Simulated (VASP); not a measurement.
Wanted: the native input for a VASP 6.6.1 run.

```yaml
Task: single point
Functional: PBEsol
Dispersion: D3(BJ)
Potentials_or_basis: VASP PAW PBE potentials, release 64 (Bi_d)
Cutoff: 520 eV
k_mesh: 18 × 18 × 18
Occupations: gaussian, width 0.15 eV
Spin: no spin polarisation
Dipole_correction: no
Further_INCAR_settings: ALGO = Fast; EDIFF = 1e-06; NBANDS = 14
```

The structure of Bi lies in POSCAR:

```
Bi
1.0
   -1.8084583896      1.8084583896      2.4385252926
    1.8084583896     -1.8084583896      2.4385252926
    1.8084583896      1.8084583896     -2.4385252926
Bi
1
Direct
    0.0000000000      0.0000000000      0.0000000000
```

One way to write it, as run:

INCAR

```
SYSTEM = Bi
ALGO = Fast ; EDIFF = 1E-6
ENCUT = 520 ; GGA = PS
ISIF = 2 ; ISMEAR = 0
IVDW = 12 ; LASPH = .True.
LCHARG = .True. ; LELF = .True.
LREAL = .False. ; LVHAR = .True.
LWAVE = .False. ; NBANDS = 14
NELM = 100 ; PREC = Accurate
SIGMA = 0.15
```

KPOINTS

```
k-points
0
Gamma
  18 18 18
  0 0 0
```

Potentials or basis: VASP PAW PBE potentials, release 64 (Bi_d).

The run is started by

```sh
$ cat potpaw_PBE.64/Bi_d/POTCAR > POTCAR
$ mpirun -np 1 vasp_std > vasp.out
```

Results of the run:

```json
{"Pressure": "-5.7 GPa", "Band gap on the k mesh": "zero (an odd number of electrons rules out a gap without spin polarisation)", "Dispersion energy per atom": "-0.510 eV"}
```

Caveat: the cell stands under tension; the PAW data sets were made with another functional, which shifts forces and pressure a little; spin-orbit coupling is left out, which moves the levels of the heavy elements.

Run time: 3.1 min on 1 thread of Intel(R) Xeon(R) Platinum 8375C CPU @ 2.90GHz (Ice Lake) (shared host), peak memory 0.31 GiB.
